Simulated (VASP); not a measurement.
Set up this calculation in VASP 6.6.1, as the native input.

| Property | Result |
| --- | --- |
| Task | single point |
| Functional | revPBE |
| Potentials or basis | VASP PAW PBE potentials, release 64 (Mg, Se) |
| Cutoff | 600 eV |
| k mesh | 8 × 8 × 8 |
| Occupations | gaussian, width 0.01 eV |
| Spin | no spin polarisation |
| Dipole correction | no |
| Further INCAR settings | ALGO = Normal; EDIFF = 1e-06; NBANDS = 11 |

The structure of MgSe lies in POSCAR:

```
MgSe
1.0
    0.0000000000      2.9974986269      2.9974986269
    2.9974986269      0.0000000000      2.9974986269
    2.9974986269      2.9974986269      0.0000000000
Mg Se
1 1
Direct
    0.0000000000      0.0000000000      0.0000000000
    0.2500000000      0.2500000000      0.2500000000
```

The input as run:

INCAR

```
SYSTEM = MgSe
  PREC = Accurate
  ENCUT = 600
  EDIFF = 1E-6
  ISMEAR = 0
  SIGMA = 0.01
  LREAL = .False.
  LASPH = .True.
  NELM = 120
  ALGO = Normal
  ISIF = 2
  LWAVE = .False.
  LCHARG = .False.
  GGA = RE
  NBANDS = 11
  GGA_COMPAT = .False.
```

KPOINTS

```
regular mesh
0
Gamma
  8 8 8
  0 0 0
```

Potentials or basis: VASP PAW PBE potentials, release 64 (Mg, Se).

Launch:

```console
$ cat potpaw_PBE.64/Mg/POTCAR potpaw_PBE.64/Se/POTCAR > POTCAR
$ mpirun -np 1 vasp_std > vasp.out
```

Results of the run:

| Property | Result |
| --- | --- |
| Pressure | 1.0 GPa |
| Band gap on the k mesh | 2.69 eV, direct |

Caveat: the PAW data sets were made with another functional, which shifts forces and pressure a little.

It took 36 s on 1 thread of Intel(R) Xeon(R) Platinum 8488C (Sapphire Rapids), with other jobs on the host, peak memory 0.2 GiB.
